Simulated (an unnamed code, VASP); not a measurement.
# KF: VASP beside the unnamed code

```
K F
1.0
     4.54619    0.00000    0.00000
    -2.27310    3.93712    0.00000
     0.00000    0.00000    5.37599
K F
2 2
Cartesian
  0.0000 2.6247 1.3440
  2.2731 1.3124 4.0320
  2.2731 1.3124 1.3440
  0.0000 2.6247 4.0320
```

Alike in both runs: task single point; functional PBE; k mesh 6 × 6 × 4; no spin polarisation.

```csv
,VASP,unnamed code
version,VASP 6.6.1,unnamed code
potentials or method,"VASP PAW PBE potentials, release 64 (K_sv, F)","plane waves, PAW"
plane-wave cutoff (eV),520,420
occupations,"gaussian, width 0.01 eV",fixed
valence electrons in the cell,32,32
```

|  | VASP | unnamed code | unnamed code less VASP |
| --- | --- | --- | --- |
| gap on the k mesh at the Fermi level (eV) | 5.23 | 5.25 | +0.014 |
| pressure (GPa) | 0.0 | 0.0 | +0.01 |

How long it took:

|  | VASP | unnamed code |
| --- | --- | --- |
| wall time | not given | 1.3 s |
| run on | 1 core | 2 threads |
| processor | Intel Xeon 8259CL | Arm Neoverse V1 |
| launch command | `mpirun -np 1 vasp_std > vasp.out` | `dft run input.yaml --threads 2 --pin off --max-ram 2764MiB --backend cpu --events-out ev --progress --plain --runs-dir out` |

Each time is that of a single run on a host shared with other jobs, which can slow it. A run may also have computed things that aren't shown. The unnamed code was a development build.
